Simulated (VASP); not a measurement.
A run of VASP 6.6.1:

File INCAR:

```
SYSTEM = Ga16HN16
  PREC = Accurate
  ENCUT = 520
  EDIFF = 1E-6
  ISMEAR = 0
  SIGMA = 0.01
  LREAL = Auto
  LASPH = .TRUE.
  NELM = 120
  ALGO = Normal
  ISIF = 2
  LWAVE = .FALSE.
  LCHARG = .TRUE.
  GGA = PE
  LELF = .TRUE.
  LVHAR = .TRUE.
  NBANDS = 166
  NELECT = 290.0
  GGA_COMPAT = .FALSE.
  ISYM = -1
```

Contents of KPOINTS:

```
explicit points
1
Reciprocal
  0.25000000   0.25000000   0.25000000 1
```

POSCAR

```
Ga16HN16
1.0
    6.4372426918      0.0000000000      0.0000000000
   -3.2186213459      5.5748157015      0.0000000000
    0.0000000000      0.0000000000     10.4870679887
Ga N H
16 16 1
Direct
    0.3303455197      0.1660117031      0.2478378547
    0.1662350258      0.3356208420      0.5001672628
    0.3377558251      0.1663537345      0.7467612756
    0.1574208917      0.3150643703      1.0029068247
    0.3333834813      0.6678922862      0.2540255559
    0.1665163979      0.8347580047      0.4999976855
    0.3365432383      0.6656025160      0.7567806790
    0.1604511540      0.8408979902      1.0007451950
    0.8343516481      0.1667772631      0.2488650872
    0.6656273192      0.3355756712      0.4965606619
    0.8344820585      0.1674237471      0.7470847487
    0.6664846805      0.3346054150      0.9952134163
    0.8347892367      0.6702637003      0.2479122244
    0.6659515435      0.8353882078      0.5001436757
    0.8352517525      0.6636794560      0.7468011995
    0.6873853521      0.8444461103      1.0029568663
    0.3319333522      0.1675372396      0.4378468272
    0.1695920911      0.3427597291      0.1958165496
    0.3433607802      0.1701710184      0.9304593935
    0.1696196670      0.3342600398      0.6877539748
    0.3333386284      0.6681293154      0.4421914926
    0.1699012097      0.8309304008      0.1929189643
    0.3365017180      0.6663115057      0.9439530083
    0.1698761524      0.8319080855      0.6873017145
    0.8330668080      0.1685291806      0.4387844160
    0.6661770238      0.3347917423      0.1870226912
    0.8287489773      0.1736639445      0.9311653714
    0.6684656243      0.3330905554      0.6822723071
    0.8336913506      0.6692951615      0.4379638128
    0.6588095143      0.8316432015      0.1960967776
    0.8314570201      0.6576931049      0.9304597515
    0.6680907861      0.8325367497      0.6877502073
   -0.0014921688      0.0026055420      0.0652898188
```

Potentials or basis: VASP PAW PBE potentials, release 64 (Ga_d, N, H).

Command:

```sh
$ cat potpaw_PBE.64/Ga_d/POTCAR potpaw_PBE.64/N/POTCAR potpaw_PBE.64/H/POTCAR > POTCAR
$ mpirun -np 1 vasp_std > vasp.out
```

Hardware: 1 thread of AMD EPYC 9R45 96-Core Processor (Zen 5) (shared host).

Task: How long does it take, and how much memory?

Result: Run time: 2.7 min on 1 thread of AMD EPYC 9R45 96-Core Processor (Zen 5), with other jobs on the host, peak memory 0.42 GiB. Counts: scf iterations 19, k points 1.
